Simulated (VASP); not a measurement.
# K (Im-3m) in VASP: settings compared, part 2 of 2

VASP 6.6.1. The steps go on from the part before.

### Step 4. Single point, PBE

Input file INCAR:

```
SYSTEM = K
PREC     = Accurate       ! precision mode
ENCUT    = 500            ! plane-wave cutoff, eV
EDIFF    = 1E-6           ! SCF threshold, eV
ISMEAR   = 0              ! smearing method
SIGMA    = 0.1            ! smearing width, eV
LREAL    = .False.        ! projectors in reciprocal space
LASPH    = .True.         ! aspherical terms in the spheres
NELM     = 120            ! most SCF steps
ALGO     = Normal         ! electronic algorithm
ISIF     = 2              ! what is computed and relaxed
LWAVE    = .False.        ! write WAVECAR
LCHARG   = .True.         ! write CHGCAR
GGA      = PE             ! functional
LELF     = .True.         ! ELF
LVHAR    = .True.       
NBANDS   = 10             ! bands
GGA_COMPAT= .False.
```

Input file KPOINTS:

```
regular mesh
0
Gamma
  6 6 6
  0 0 0
```

Input file POSCAR:

```
K
1.0
   -2.6180000000      2.6180000000      2.6180000000
    2.6180000000     -2.6180000000      2.6180000000
    2.6180000000      2.6180000000     -2.6180000000
K
1
Direct
    0.0770000000      0.4360000000      0.5070000000
```

Potentials or basis: VASP PAW PBE potentials, release 64 (K_sv).

Run with:

```bash
$ cat potpaw_PBE.64/K_sv/POTCAR > POTCAR
$ mpirun -np 1 vasp_std > vasp.out
```

OUTCAR:

```text
SYSTEM = K
   PREC = Accurate
   ENCUT = 500
   EDIFF = 1E-6
   ISMEAR = 0
   LREAL = .False.
   LASPH = .True.
   NELM = 120
   ISIF = 2
   GGA = PE

 ion  position               nearest neighbor table
   1  0.077  0.436  0.507-

  LATTYP: Found a body centered cubic cell.
 ALAT       =     5.2360000000

  Lattice vectors:

 A1 = (  -2.6180000000,   2.6180000000,   2.6180000000)
 A2 = (   2.6180000000,  -2.6180000000,   2.6180000000)
 A3 = (   2.6180000000,   2.6180000000,  -2.6180000000)

Analysis of symmetry for initial positions (statically):
=====================================================================
 Subroutine PRICEL returns:
 Original cell was already a primitive cell.

 Routine SETGRP: Setting up the symmetry group for a
 body centered cubic supercell.

 Subroutine GETGRP returns: Found 48 space group operations
 (whereof  1 operations were pure point group operations)
 out of a pool of 48 trial point group operations.

The static configuration has the point symmetry C_1 .
 The point group associated with its full space group is O_h .

Analysis of symmetry for dynamics (positions and initial velocities):
=====================================================================
 Subroutine PRICEL returns:
 Original cell was already a primitive cell.

 Routine SETGRP: Setting up the symmetry group for a
 body centered cubic supercell.

 Subroutine GETGRP returns: Found 48 space group operations
 (whereof  1 operations were pure point group operations)
 out of a pool of 48 trial point group operations.

The dynamic configuration has the point symmetry C_1 .
 The point group associated with its full space group is O_h .

 Subroutine INISYM returns: Found 48 space group operations
 (whereof  1 operations are pure point group operations),
 and found     1 'primitive' translations

----------------------------------------------------------------------------------------

                                     Primitive cell

  volume of cell :      71.7743

  direct lattice vectors                    reciprocal lattice vectors
    -2.618000000  2.618000000  2.618000000     0.000000000  0.190985485  0.190985485
     2.618000000 -2.618000000  2.618000000     0.190985485  0.000000000  0.190985485
     2.618000000  2.618000000 -2.618000000     0.190985485  0.190985485  0.000000000

  length of vectors
     4.534509014  4.534509014  4.534509014     0.270094263  0.270094263  0.270094263

  position of ions in fractional coordinates (direct lattice)
     0.077000000  0.436000000  0.507000000

  ion indices of the primitive-cell ions
   primitive index   ion index
                 1           1

----------------------------------------------------------------------------------------

 KPOINTS: regular mesh

Automatic generation of k-mesh.
 Grid dimensions read from file:
 generate k-points for:    6    6    6

 Generating k-lattice:

  Cartesian coordinates                     Fractional coordinates (reciprocal lattice)
     0.000000000  0.031830914  0.031830914     0.166666667  0.000000000  0.000000000
     0.031830914  0.000000000  0.031830914     0.000000000  0.166666667  0.000000000
     0.031830914  0.031830914  0.000000000     0.000000000  0.000000000  0.166666667

  Length of vectors
     0.045015711  0.045015711  0.045015711

  Shift w.r.t. Gamma in fractional coordinates (k-lattice)
     0.000000000  0.000000000  0.000000000

 Subroutine IBZKPT returns following result:
 ===========================================

 Found     16 irreducible k-points:

 Following reciprocal coordinates:
            Coordinates               Weight
  0.000000  0.000000  0.000000      1.000000
  0.166667  0.000000  0.000000     12.000000
  0.333333  0.000000  0.000000     12.000000
  0.500000  0.000000  0.000000      6.000000
  0.166667  0.166667  0.000000     24.000000
  0.333333  0.166667  0.000000     48.000000
[... 8 lines left out ...]
  0.500000  0.500000  0.333333     12.000000
  0.500000  0.500000  0.500000      1.000000
   k-points           NKPTS =     16   k-points in BZ     NKDIM =     16   number of bands    NBANDS=     10
   number of dos      NEDOS =    301   number of ions     NIONS =      1
   total plane-waves  NPLWV =  46656
   dimension x,y,z NGX =    36 NGY =   36 NGZ =   36
   dimension x,y,z NGXF=    72 NGYF=   72 NGZF=   72
   ions per type =               1
   NGX,Y,Z   is equivalent  to a cutoff of  13.20, 13.20, 13.20 a.u.
   NGXF,Y,Z  is equivalent  to a cutoff of  26.40, 26.40, 26.40 a.u.
 SYSTEM =  K
   PREC   = accura    normal or accurate (medium, high low for compatibility)
   ISTART =      0    job   : 0-new  1-cont  2-samecut
   ICHARG =      2    charge: 1-file 2-atom 10-const
   ISPIN  =      1    spin polarized calculation?
   LNONCOLLINEAR =      F non collinear calculations
   LSORBIT =      F    spin-orbit coupling
   LASPH  =      T    aspherical Exc in radial PAW
   ENCUT  =  500.0 eV  36.75 Ry    6.06 a.u.   8.27  8.27  8.27*2*pi/ulx,y,z
   NELM   =    120;   NELMIN=  2; NELMDL= -5     # of ELM steps
   EDIFF  = 0.1E-05   stopping-criterion for ELM
   LREAL  =      F    real-space projection
   EDIFFG = 0.1E-04   stopping-criterion for IOM
   NSW    =      0    number of steps for IOM
   IBRION =     -1    ionic relax: 0-MD 1-quasi-New 2-CG
   NFREE  =      0    steps in history (QN), initial steepest desc. (CG)
   ISIF   =      2    stress and relaxation
   ISYM   =      2    0-nonsym 1-usesym 2-fastsym
   POTIM  = 0.5000    time-step for ionic-motion
   TEBEG  =    0.0;   TEEND  =   0.0 temperature during run
   PSTRESS=    0.0 pullay stress
   NELECT =       9.0000    total number of electrons
   NUPDOWN=      -1.0000    fix difference up-down
   EMIN   =  10.00;   EMAX   =-10.00  energy-range for DOS
   EFERMI =   0.00;   METHOD = LEGACY
   ISMEAR =     0;   SIGMA  =   0.10  broadening in eV -4-tet -1-fermi 0-gaus
   EFERMI_NEDOS =   21; number of points for ismear=-14 and -15
   IALGO  =     38    algorithm
   IMIX   =      4    mixing-type and parameters
     AMIX     =   0.40;   BMIX     =  1.00
     AMIX_MAG =   1.60;   BMIX_MAG =  1.00
  volume/ion in A,a.u.               =      71.77       484.36
  Fermi-wavevector in a.u.,A,eV,Ry     =   0.819406  1.548454  9.135317  0.671427
  Thomas-Fermi vector in A             =   1.930206
   LORBIT       =      0    0 simple, 1 ext, 2 COOP (PROOUT), +10 PAW based schemes
   GGA     = PE    functional components
   LHFCALC =     F    Hartree Fock is set to
   AEXX    =    0.0000 exact exchange contribution
   IVDW    =     0    specifies the selected vdW correction
   LEPSILON=     F    determine dielectric tensor
   LRPA    =     F    only Hartree local field effects (RPA)
 non-spin polarized calculation
 Gauss-broadening in eV      SIGMA  =   0.10
  energy-cutoff  :      500.00
  volume of cell :       71.77
 maximum number of plane-waves:      1878
 NGX is ok and might be reduce to    36

 number of electron       9.0000000 magnetization

 Free energy of the ion-electron system (eV)
  ---------------------------------------------------
  ext. energy  EPLUGINS =         0.00000000
  ---------------------------------------------------
  free energy    TOTEN  =        -1.03186946 eV

  energy without entropy =       -1.01948360  energy(sigma->0) =       -1.02567653

 E-fermi :  -0.0429     XC(G=0):  -5.7102

 val. band max:       -0.3118995116   @ k =   0.1667   0.1667   0.1667
 cond. band min:      -0.0317648319   @ k =   0.3333   0.1667   0.0000
 fundamental gap:      0.2801346797
 Fermi energy:        -0.0428875910

 k-point     1 :       0.0000    0.0000    0.0000
  band No.  band energies     occupation
      1     -32.1820      2.00000
      2     -15.6298      2.00000
      3     -15.6298      2.00000
      4     -15.6298      2.00000
      5      -2.2566      2.00000
      6       4.2530      0.00000
      7       4.2530      0.00000
      8       4.2530      0.00000
      9       5.1782      0.00000
     10       5.1782      0.00000
[... 183 lines left out ...]
 k-point    16 :       0.5000    0.5000    0.5000
  band No.  band energies     occupation
      1     -32.1738      2.00000
      2     -15.6828      2.00000
      3     -15.6828      2.00000
      4     -15.6828      2.00000
      5       1.5954      0.00000
      6       1.5954      0.00000
      7       3.4781      0.00000
      8       3.4781      0.00000
      9       3.4781      0.00000
     10       5.5998      0.00000

------------------------ aborting loop because EDIFF is reached ----------------------------------------

  FORCE on cell =-STRESS in cart. coord.  units (eV):
  Direction    XX          YY          ZZ          XY          YZ          ZX
  --------------------------------------------------------------------------------------
  -------------------------------------------------------------------------------------
  Total        0.0551710      0.0551710      0.0551710      0.0000000     -0.0000000      0.0000000
  in kB        1.2315505      1.2315505      1.2315505      0.0000000     -0.0000000      0.0000000
  external PRESSURE =       1.2315505 kB  Pullay stress =       0.0000000 kB

 VOLUME and BASIS-vectors are now :
 -----------------------------------------------------------------------------
  energy-cutoff  :      500.00
  volume of cell :       71.77
      direct lattice vectors                 reciprocal lattice vectors
    -2.618000000  2.618000000  2.618000000     0.000000000  0.190985485  0.190985485
     2.618000000 -2.618000000  2.618000000     0.190985485  0.000000000  0.190985485
     2.618000000  2.618000000 -2.618000000     0.190985485  0.190985485  0.000000000

 POSITION                                       TOTAL-FORCE (eV/Angst)
 -----------------------------------------------------------------------------------
      2.26719      0.38746      0.01571         0.000000      0.000000      0.000000
 -----------------------------------------------------------------------------------
    total drift:                                0.000000     -0.000002     -0.000000

  FREE ENERGIE OF THE ION-ELECTRON SYSTEM (eV)
  ---------------------------------------------------
  free  energy   TOTEN  =        -1.0318694553 eV

  energy  without entropy=       -1.0194836017  energy(sigma->0) =       -1.02567653
```

Run time: 11 s. Hardware: 1 thread of AMD EPYC 7R13 (Zen 3), shared host; peak memory 0.17 GiB.

Results:

| Item | Value |
| --- | --- |
| Free energy | -1.0319 eV |
| Pressure | 0.1 GPa |
| Band gap on the k mesh | zero (an odd number of electrons rules out a gap without spin polarisation) |

### Step 5. Summary

| level | smearing | gap on the mesh (eV) | pressure (GPa) |
| --- | --- | --- | --- |
| PBE | gaussian 0.136057 eV | none | 0.1 |
| BLYP | gaussian 0.1 eV | none | 0.2 |
| PBE | gaussian 0.1 eV | none | 0.1 |

Alike in all rows: task single point; potentials or basis VASP PAW PBE potentials, release 64 (K_sv); no spin polarisation; cell as given; k mesh 6 × 6 × 6; cutoff (eV) 500.

Caveats: the PAW data sets were made with another functional, which shifts forces and pressure a little (at least some runs).

Absolute energies hang on the potentials; compare differences alone.

The gap in the log of VASP goes by the Fermi energy; the results here count the filled bands.